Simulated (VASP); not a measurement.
# AlGa3N4 (Cmmm) in VASP: single point with PBE

Aim: the single point of AlGa3N4 with PBE.

All numbers are computed with VASP 6.6.1; they aren't measurements. Logs are shortened: lines on timing, memory, paths and dates and some standing lists are left out, and cuts for length are marked.

### 1 The cell of the first run

Symmetry: Cmmm, No. 65, orthorhombic system. Conventional cell: a = 6.825 Å, b = 9.652 Å, c = 3.413 Å, α = 90.00°, β = 90.00°, γ = 90.00°. Al (site symmetry mmm) has 6 N at 2.41 Å within 3.2 Å. Ga (site symmetry 2/m) has 6 N at 2.41 Å within 3.2 Å. Within 3.2 Å of Ga (site symmetry mmm) lie 6 N at 2.41 Å. Within 3.2 Å of N (site symmetry 2mm) lie 4 Ga at 2.41 Å and 2 Al at 2.41 Å. N (site symmetry m2m) has 5 Ga at 2.41 Å and 1 Al at 2.41 Å within 3.2 Å.

### 2 Single point, PBE

The input, INCAR:

```
SYSTEM = AlGa3N4
PREC = Accurate
ENCUT = 520
EDIFF = 1E-7
ISMEAR = 0
SIGMA = 0.1
LREAL = .False.
LASPH = .True.
NELM = 60
ALGO = Normal
ISIF = 2
LWAVE = .False.
LCHARG = .False.
GGA = PE
NBANDS = 41
```

The input, KPOINTS:

```
regular mesh
0
Gamma
  4 4 6
  0 0 0
```

The input, POSCAR:

```
AlGa3N4
1.0
    3.4125815900     -4.8261191700      0.0000000000
    3.4125815900      4.8261191700      0.0000000000
    0.0000000000      0.0000000000      3.4125815900
Al Ga N
1 3 4
Direct
    0.0000000000      0.0000000000      0.5000000000
    0.0000000000      0.5000000000      0.0000000000
    0.5000000000      0.0000000000      0.0000000000
    0.5000000000      0.5000000000      0.5000000000
    0.7500000000      0.7500000000      0.0000000000
    0.2500000000      0.2500000000      0.0000000000
    0.7500000000      0.2500000000      0.5000000000
    0.2500000000      0.7500000000      0.5000000000
```

Potentials or basis: VASP PAW PBE potentials, release 64 (Al, Ga_d, N).

On the command line:

```sh
$ cat potpaw_PBE.64/Al/POTCAR potpaw_PBE.64/Ga_d/POTCAR potpaw_PBE.64/N/POTCAR > POTCAR
$ mpirun -np 1 vasp_std > vasp.out
```

OUTCAR:

```text
SYSTEM = AlGa3N4
   PREC = Accurate
   ENCUT = 520
   EDIFF = 1E-7
   ISMEAR = 0
   LREAL = .False.
   LASPH = .True.
   NELM = 60
   ISIF = 2
   GGA = PE

 ion  position               nearest neighbor table
   1  0.000  0.000  0.500-   5 2.41   6 2.41   5 2.41   6 2.41   7 2.41   8 2.41
   2  0.000  0.500  0.000-
   3  0.500  0.000  0.000-
   4  0.500  0.500  0.500-
   5  0.750  0.750  0.000-   1 2.41   1 2.41
   6  0.250  0.250  0.000-   1 2.41   1 2.41
   7  0.750  0.250  0.500-   1 2.41
   8  0.250  0.750  0.500-   1 2.41

  LATTYP: Found a base centered orthorhombic cell.
 ALAT       =     6.8251631800
 B/A-ratio  =     1.4142135632
 C/A-ratio  =     0.5000000000

  Lattice vectors:

 A1 = (   3.4125815900,  -4.8261191700,   0.0000000000)
 A2 = (   3.4125815900,   4.8261191700,   0.0000000000)
 A3 = (   0.0000000000,   0.0000000000,   3.4125815900)

Analysis of symmetry for initial positions (statically):
=====================================================================
 Subroutine PRICEL returns:
 Original cell was already a primitive cell.

 Routine SETGRP: Setting up the symmetry group for a
 base centered orthorhombic supercell.

 Subroutine GETGRP returns: Found  8 space group operations
 (whereof  8 operations were pure point group operations)
 out of a pool of  8 trial point group operations.

The static configuration has the point symmetry D_2h.

Analysis of symmetry for dynamics (positions and initial velocities):
=====================================================================
 Subroutine PRICEL returns:
 Original cell was already a primitive cell.

 Routine SETGRP: Setting up the symmetry group for a
 base centered orthorhombic supercell.

 Subroutine GETGRP returns: Found  8 space group operations
 (whereof  8 operations were pure point group operations)
 out of a pool of  8 trial point group operations.

The dynamic configuration has the point symmetry D_2h.

 Subroutine INISYM returns: Found  8 space group operations
 (whereof  8 operations are pure point group operations),
 and found     1 'primitive' translations

----------------------------------------------------------------------------------------

                                     Primitive cell

  volume of cell :     112.4072

  direct lattice vectors                    reciprocal lattice vectors
     3.412581590 -4.826119170  0.000000000     0.146516643 -0.103602912  0.000000000
     3.412581590  4.826119170  0.000000000     0.146516643  0.103602912  0.000000000
     0.000000000  0.000000000  3.412581590     0.000000000  0.000000000  0.293033287

  length of vectors
     5.910764701  5.910764701  3.412581590     0.179445508  0.179445508  0.293033287

  position of ions in fractional coordinates (direct lattice)
     0.000000000  0.000000000  0.500000000
     0.000000000  0.500000000  0.000000000
     0.500000000  0.000000000  0.000000000
     0.500000000  0.500000000  0.500000000
     0.750000000  0.750000000  0.000000000
     0.250000000  0.250000000  0.000000000
     0.750000000  0.250000000  0.500000000
     0.250000000  0.750000000  0.500000000

  ion indices of the primitive-cell ions
   primitive index   ion index
                 1           1
                 2           2
                 3           3
                 4           4
                 5           5
                 6           6
                 7           7
                 8           8

----------------------------------------------------------------------------------------

 KPOINTS: regular mesh

Automatic generation of k-mesh.
 Grid dimensions read from file:
 generate k-points for:    4    4    6

 Generating k-lattice:

  Cartesian coordinates                     Fractional coordinates (reciprocal lattice)
     0.036629161 -0.025900728  0.000000000     0.250000000  0.000000000  0.000000000
     0.036629161  0.025900728  0.000000000     0.000000000  0.250000000  0.000000000
     0.000000000  0.000000000  0.048838881     0.000000000  0.000000000  0.166666667

  Length of vectors
     0.044861377  0.044861377  0.048838881

  Shift w.r.t. Gamma in fractional coordinates (k-lattice)
     0.000000000  0.000000000  0.000000000

 Subroutine IBZKPT returns following result:
 ===========================================

 Found     28 irreducible k-points:

 Following reciprocal coordinates:
            Coordinates               Weight
  0.000000  0.000000  0.000000      1.000000
  0.250000  0.000000  0.000000      4.000000
  0.500000  0.000000  0.000000      2.000000
  0.250000  0.250000  0.000000      2.000000
  0.500000  0.250000  0.000000      4.000000
 -0.250000  0.250000  0.000000      2.000000
[... 16 lines left out ...]
  0.250000  0.000000  0.500000      4.000000
  0.500000  0.000000  0.500000      2.000000
 [... further k-points ...]
   k-points           NKPTS =     28   k-points in BZ     NKDIM =     28   number of bands    NBANDS=     41
   number of dos      NEDOS =    301   number of ions     NIONS =      8
   total plane-waves  NPLWV =  64512
   dimension x,y,z NGX =    48 NGY =   48 NGZ =   28
   dimension x,y,z NGXF=    96 NGYF=   96 NGZF=   56
   ions per type =               1   3   4
   NGX,Y,Z   is equivalent  to a cutoff of  13.50, 13.50, 13.64 a.u.
   NGXF,Y,Z  is equivalent  to a cutoff of  27.00, 27.00, 27.28 a.u.
 SYSTEM =  AlGa3N4
   PREC   = accura    normal or accurate (medium, high low for compatibility)
   ISTART =      0    job   : 0-new  1-cont  2-samecut
   ICHARG =      2    charge: 1-file 2-atom 10-const
   ISPIN  =      1    spin polarized calculation?
   LNONCOLLINEAR =      F non collinear calculations
   LSORBIT =      F    spin-orbit coupling
   LASPH  =      T    aspherical Exc in radial PAW
   ENCUT  =  520.0 eV  38.22 Ry    6.18 a.u.  10.99 10.99  6.35*2*pi/ulx,y,z
   NELM   =     60;   NELMIN=  2; NELMDL= -5     # of ELM steps
   EDIFF  = 0.1E-06   stopping-criterion for ELM
   LREAL  =      F    real-space projection
   EDIFFG = 0.1E-05   stopping-criterion for IOM
   NSW    =      0    number of steps for IOM
   IBRION =     -1    ionic relax: 0-MD 1-quasi-New 2-CG
   NFREE  =      0    steps in history (QN), initial steepest desc. (CG)
   ISIF   =      2    stress and relaxation
   ISYM   =      2    0-nonsym 1-usesym 2-fastsym
   POTIM  = 0.5000    time-step for ionic-motion
   TEBEG  =    0.0;   TEEND  =   0.0 temperature during run
   PSTRESS=    0.0 pullay stress
   NELECT =      62.0000    total number of electrons
   NUPDOWN=      -1.0000    fix difference up-down
   EMIN   =  10.00;   EMAX   =-10.00  energy-range for DOS
   EFERMI =   0.00;   METHOD = LEGACY
   ISMEAR =     0;   SIGMA  =   0.10  broadening in eV -4-tet -1-fermi 0-gaus
   EFERMI_NEDOS =   21; number of points for ismear=-14 and -15
   IALGO  =     38    algorithm
   IMIX   =      4    mixing-type and parameters
     AMIX     =   0.40;   BMIX     =  1.00
     AMIX_MAG =   1.60;   BMIX_MAG =  1.00
  volume/ion in A,a.u.               =      14.05        94.82
  Fermi-wavevector in a.u.,A,eV,Ry     =   1.342582  2.537111 24.524846  1.802525
  Thomas-Fermi vector in A             =   2.470724
   LORBIT       =      0    0 simple, 1 ext, 2 COOP (PROOUT), +10 PAW based schemes
   GGA     = PE    functional components
   LHFCALC =     F    Hartree Fock is set to
   AEXX    =    0.0000 exact exchange contribution
   IVDW    =     0    specifies the selected vdW correction
   LEPSILON=     F    determine dielectric tensor
   LRPA    =     F    only Hartree local field effects (RPA)
 non-spin polarized calculation
 Gauss-broadening in eV      SIGMA  =   0.10
  energy-cutoff  :      520.00
  volume of cell :      112.41
 maximum number of plane-waves:      3062
 NGX is ok and might be reduce to    48
   NGX = 21   NGY = 21   NGZ = 13

 number of electron      61.9999970 magnetization

 Free energy of the ion-electron system (eV)
  ---------------------------------------------------
  ext. energy  EPLUGINS =         0.00000000
  ---------------------------------------------------
  free energy    TOTEN  =       -42.14070347 eV

  energy without entropy =      -42.12911593  energy(sigma->0) =      -42.13490970

 E-fermi :   3.8783     XC(G=0): -10.7322

 val. band max:        3.8695612490   @ k =   0.0000   0.0000   0.3333
 cond. band min:       3.9433241618   @ k =   0.5000   0.2500   0.5000
 fundamental gap:      0.0737629128
 Fermi energy:         3.8782891551

 k-point     1 :       0.0000    0.0000    0.0000
  band No.  band energies     occupation
      1     -10.6446      2.00000
      2     -10.3539      2.00000
      3     -10.3330      2.00000
      4     -10.3329      2.00000
      5     -10.3252      2.00000
      6     -10.3238      2.00000
[... 33 lines left out ...]
     40      10.9681      0.00000
     41      11.0227      0.00000

 k-point     2 :       0.2500    0.0000    0.0000
  band No.  band energies     occupation
      1     -10.6126      2.00000
      2     -10.3620      2.00000
      3     -10.3476      2.00000
      4     -10.3291      2.00000
      5     -10.3264      2.00000
      6     -10.3178      2.00000
[... 33 lines left out ...]
     40      11.3728      0.00000
     41      11.5366      0.00000

 k-point     3 :       0.5000    0.0000    0.0000
  band No.  band energies     occupation
      1     -10.5614      2.00000
      2     -10.4251      2.00000
      3     -10.3419      2.00000
      4     -10.3282      2.00000
      5     -10.3235      2.00000
      6     -10.3130      2.00000
[... 33 lines left out ...]
     40      11.6722      0.00000
     41      11.8902      0.00000

 k-point     4 :       0.2500    0.2500    0.0000
  band No.  band energies     occupation
      1     -10.5729      2.00000
      2     -10.3895      2.00000
      3     -10.3493      2.00000
      4     -10.3340      2.00000
      5     -10.3254      2.00000
      6     -10.3172      2.00000
[... 825 lines left out ...]
     40      11.4240      0.00000
     41      11.6088      0.00000

 k-point    23 :       0.2500    0.0000    0.5000
  band No.  band energies     occupation
      1     -10.5939      2.00000
      2     -10.5423      2.00000
      3     -10.4254      2.00000
      4     -10.3774      2.00000
      5     -10.3322      2.00000
      6     -10.3218      2.00000
[... 33 lines left out ...]
     40      11.4807      0.00000
     41      11.7118      0.00000

 k-point    24 :       0.5000    0.0000    0.5000
  band No.  band energies     occupation
      1     -10.5684      2.00000
      2     -10.5552      2.00000
      3     -10.4832      2.00000
      4     -10.3452      2.00000
      5     -10.3396      2.00000
      6     -10.3312      2.00000
[... 33 lines left out ...]
     40      11.6094      0.00000
     41      11.8106      0.00000

 [... further k-points ...]
[... 5 lines left out ...]
  --------------------------------------------------------------------------------------
  -------------------------------------------------------------------------------------
  Total      -23.7844809    -23.8968318    -23.7504036      0.0000000      0.0000000      0.0000000
  in kB     -339.0081468   -340.6095223   -338.5224314      0.0000000      0.0000000      0.0000000
  external PRESSURE =    -339.3800335 kB  Pullay stress =       0.0000000 kB

 VOLUME and BASIS-vectors are now :
 -----------------------------------------------------------------------------
  energy-cutoff  :      520.00
  volume of cell :      112.41
      direct lattice vectors                 reciprocal lattice vectors
     3.412581590 -4.826119170  0.000000000     0.146516643 -0.103602912  0.000000000
     3.412581590  4.826119170  0.000000000     0.146516643  0.103602912  0.000000000
     0.000000000  0.000000000  3.412581590     0.000000000  0.000000000  0.293033287

 POSITION                                       TOTAL-FORCE (eV/Angst)
 -----------------------------------------------------------------------------------
      0.00000      0.00000      1.70629         0.000000      0.000000      0.000000
      1.70629      2.41306      0.00000         0.000000      0.000000      0.000000
      1.70629     -2.41306      0.00000        -0.000000      0.000000      0.000000
      3.41258      0.00000      1.70629         0.000000     -0.000000      0.000000
      5.11887      0.00000      0.00000         0.503540      0.000000     -0.000000
      1.70629      0.00000      0.00000        -0.503540      0.000000      0.000000
      3.41258     -2.41306      1.70629         0.000000     -0.351603      0.000000
      3.41258      2.41306      1.70629         0.000000      0.351603     -0.000000
 -----------------------------------------------------------------------------------
    total drift:                                0.000000      0.000000      0.000000

  FREE ENERGIE OF THE ION-ELECTRON SYSTEM (eV)
  ---------------------------------------------------
  free  energy   TOTEN  =       -42.1407034739 eV

  energy  without entropy=      -42.1291159304  energy(sigma->0) =      -42.13490970
```

Wall time 2 min (1 thread of AMD EPYC 9R45 (Zen 5), shared host); peak memory 0.26 GiB.

What came out:

| Property | Result |
| --- | --- |
| Free energy | -42.1407 eV |
| Pressure | -33.9 GPa |
| Largest force | 0.504 eV/Å |
| Band gap on the k mesh | zero (band 31 reaches 3.87 eV, above the bottom of band 32 at 3.76 eV) |

Forces on the atoms (eV/Å):
```
Al   0.000  0.000  0.000
Ga   0.000  0.000  0.000
Ga   0.000  0.000  0.000
Ga   0.000  0.000  0.000
N    0.504  0.000  0.000
N   -0.504  0.000  0.000
N    0.000 -0.352  0.000
N    0.000  0.352  0.000
```
